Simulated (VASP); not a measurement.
# Al (P6/mmm) in VASP: further runs, part 2 of 2

VASP 6.6.1. The steps go on from the part before.

## 5. Single point, PBEsol (volume scaled by 1.08)

Input file INCAR:

```
SYSTEM = Al
PREC     = Accurate       ! precision mode
ENCUT    = 520            ! plane-wave cutoff, eV
EDIFF    = 1E-6           ! SCF threshold, eV
ISMEAR   = -1             ! smearing method
SIGMA    = 0.1            ! smearing width, eV
LREAL    = .FALSE.        ! projectors in reciprocal space
LASPH    = .TRUE.         ! aspherical terms in the spheres
NELM     = 100            ! most SCF steps
ALGO     = Normal         ! electronic algorithm
ISIF     = 2              ! what is computed and relaxed
LWAVE    = .FALSE.        ! write WAVECAR
LCHARG   = .FALSE.        ! write CHGCAR
GGA      = PS             ! functional
NBANDS   = 12             ! bands
```

Input file KPOINTS:

```
Automatic mesh
0
G
  9 9 13
  0 0 0
```

Input file POSCAR:

```
Al
1.0
    4.6725575209      0.0000000000      0.0000000000
   -2.3362787605      4.0465535137      0.0000000000
    0.0000000000      0.0000000000      2.8858717697
Al
3
Direct
    0.0000000000      1.0000000000      0.0000000000
    0.3333333333      0.6666666667      0.5000000000
    0.6666666667      0.3333333333      0.5000000000
```

Potentials or basis: VASP PAW PBE potentials, release 64 (Al).

On the command line:

```bash
$ cat potpaw_PBE.64/Al/POTCAR > POTCAR
$ mpirun -np 1 vasp_std > vasp.out
```

OUTCAR:

```text
SYSTEM = Al
   PREC = Accurate
   ENCUT = 520
   EDIFF = 1E-6
   ISMEAR = -1
   LREAL = .FALSE.
   LASPH = .TRUE.
   NELM = 100
   ISIF = 2
   GGA = PS

 ion  position               nearest neighbor table
   1  0.000  0.000  0.000-   2 3.06   3 3.06   2 3.06   3 3.06   2 3.06   2 3.06   3 3.06   3 3.06
                             3 3.06   3 3.06   2 3.06   2 3.06
   2  0.333  0.667  0.500-   3 2.70   3 2.70   3 2.70   1 3.06   1 3.06   1 3.06   1 3.06   1 3.06
                             1 3.06
   3  0.667  0.333  0.500-   2 2.70   2 2.70   2 2.70   1 3.06   1 3.06   1 3.06   1 3.06   1 3.06
                             1 3.06

  LATTYP: Found a hexagonal cell.
[... 558 lines left out ...]
  --------------------------------------------------------------------------------------
  -------------------------------------------------------------------------------------
  Total       -1.3556309     -1.3556309     -2.0599370      0.0000000     -0.0000000      0.0000000
  in kB      -39.8047641    -39.8047641    -60.4849812      0.0000000     -0.0000000      0.0000000
  external PRESSURE =     -46.6981698 kB  Pullay stress =       0.0000000 kB

 VOLUME and BASIS-vectors are now :
 -----------------------------------------------------------------------------
  energy-cutoff  :      520.00
  volume of cell :       54.57
      direct lattice vectors                 reciprocal lattice vectors
     4.672557521  0.000000000  0.000000000     0.214015557  0.123561939  0.000000000
    -2.336278760  4.046553514  0.000000000     0.000000000  0.247123879  0.000000000
     0.000000000  0.000000000  2.885871770     0.000000000  0.000000000  0.346515743

 POSITION                                       TOTAL-FORCE (eV/Angst)
 -----------------------------------------------------------------------------------
      0.00000      0.00000      0.00000        -0.000000      0.000000      0.000000
     -0.00000      2.69770      1.44294         0.000000     -0.000000      0.000000
      2.33628      1.34885      1.44294        -0.000000      0.000000     -0.000000
 -----------------------------------------------------------------------------------
    total drift:                               -0.000000     -0.000000     -0.000000

  FREE ENERGIE OF THE ION-ELECTRON SYSTEM (eV)
  ---------------------------------------------------
  free  energy   TOTEN  =       -11.8632387390 eV

  energy  without entropy=      -11.8121688482  energy(sigma->0) =      -11.83770379
```

stdout:

```text
POSCAR found type information on POSCAR Al
 POSCAR found :  1 types and       3 ions
 scaLAPACK will be used
 -----------------------------------------------------------------------------
|                                                                             |
|                                                                             |
|     You enforced a specific xc type in the INCAR file but a different       |
|     I HOPE YOU KNOW WHAT YOU ARE DOING!                                     |
|                                                                             |
 -----------------------------------------------------------------------------

 LDA part: xc-table for (Slater+PW92), standard interpolation
 POSCAR, INCAR and KPOINTS ok, starting setup
 FFT: planning ... GRIDC
 FFT: planning ... GRID_SOFT
 FFT: planning ... GRID
 WAVECAR not read
 entering main loop
```

Run time: 33 s. Hardware: 1 thread of Intel Xeon Platinum 8259CL at 2.50GHz (Skylake/Cascade Lake), shared host; peak memory 0.19 GiB.

What came out:

* Free energy: -11.8632 eV
* Pressure: -4.7 GPa

Caveat: the PAW data sets were made with another functional, which shifts forces and pressure a little.

## 6. Single point, PBEsol (volume scaled by 1.12)

Input file INCAR:

```
SYSTEM = Al
ALGO     = Normal         ! electronic algorithm
EDIFF    = 1E-6           ! SCF threshold, eV
ENCUT    = 520            ! plane-wave cutoff, eV
GGA      = PS             ! functional
ISIF     = 2              ! what is computed and relaxed
ISMEAR   = -1             ! smearing method
LASPH    = .TRUE.         ! aspherical terms in the spheres
LCHARG   = .FALSE.        ! write CHGCAR
LREAL    = .FALSE.        ! projectors in reciprocal space
LWAVE    = .FALSE.        ! write WAVECAR
NBANDS   = 12             ! bands
NELM     = 60             ! most SCF steps
PREC     = Accurate       ! precision mode
SIGMA    = 0.1            ! smearing width, eV
```

Input file KPOINTS:

```
k-points
0
G
  9 9 13
  0 0 0
```

Input file POSCAR:

```
Al
1.0
    4.7295455461      0.0000000000      0.0000000000
   -2.3647727731      4.0959065913      0.0000000000
    0.0000000000      0.0000000000      2.9210687967
Al
3
Direct
    0.0000000000      1.0000000000      0.0000000000
    0.3333333333      0.6666666667      0.5000000000
    0.6666666667      0.3333333333      0.5000000000
```

Potentials or basis: VASP PAW PBE potentials, release 64 (Al).

On the command line:

```bash
$ cat potpaw_PBE.64/Al/POTCAR > POTCAR
$ mpirun -np 1 vasp_std > vasp.out
```

Wall time 32 s (1 thread of Intel Xeon Platinum 8259CL at 2.50GHz (Skylake/Cascade Lake), shared host); peak memory 0.19 GiB.

The run converged. Its results:

```yaml
Free_energy: -11.7935 eV
Pressure: -6.3 GPa
```

Stress tensor (GPa, compression positive):
```
-5.76  0.00  0.00
 0.00 -5.76  0.00
 0.00  0.00 -7.51
```

Levels at points of the mesh, in eV from the Fermi level:
| k point | band 1 | band 2 | band 3 | band 4 | band 5 | band 6 | band 7 | band 8 |
| --- | --- | --- | --- | --- | --- | --- | --- | --- |
| (0.00, 0.00, 0.00) | -10.20 | -1.78 | -1.78 | -1.67 | -1.67 | -1.40 | -1.30 | 5.83 |

Caveat: the PAW data sets were made with another functional, which shifts forces and pressure a little.

## 7. Summary

```csv
cell,gap on the mesh (eV),pressure (GPa)
"a = 4.493, b = 4.493, c = 2.775 Å, angles 90.0, 90.0, 120.0°, 3 atoms",none,3.2
"a = 4.554, b = 4.554, c = 2.813 Å, angles 90.0, 90.0, 120.0°, 3 atoms",none,0.0
"a = 4.614, b = 4.614, c = 2.850 Å, angles 90.0, 90.0, 120.0°, 3 atoms",none,-2.6
"a = 4.673, b = 4.673, c = 2.886 Å, angles 90.0, 90.0, 120.0°, 3 atoms",none,-4.7
"a = 4.730, b = 4.730, c = 2.921 Å, angles 90.0, 90.0, 120.0°, 3 atoms",none,-6.3
```

Alike in all rows: task single point; level PBEsol; potentials or basis VASP PAW PBE potentials, release 64 (Al); no spin polarisation; k mesh 9 × 9 × 13; cutoff (eV) 520; smearing fermi-dirac 0.1 eV.

Caveats: the PAW data sets were made with another functional, which shifts forces and pressure a little.

Total energies depend on the potentials used, so only differences within one code and one set of settings carry meaning.
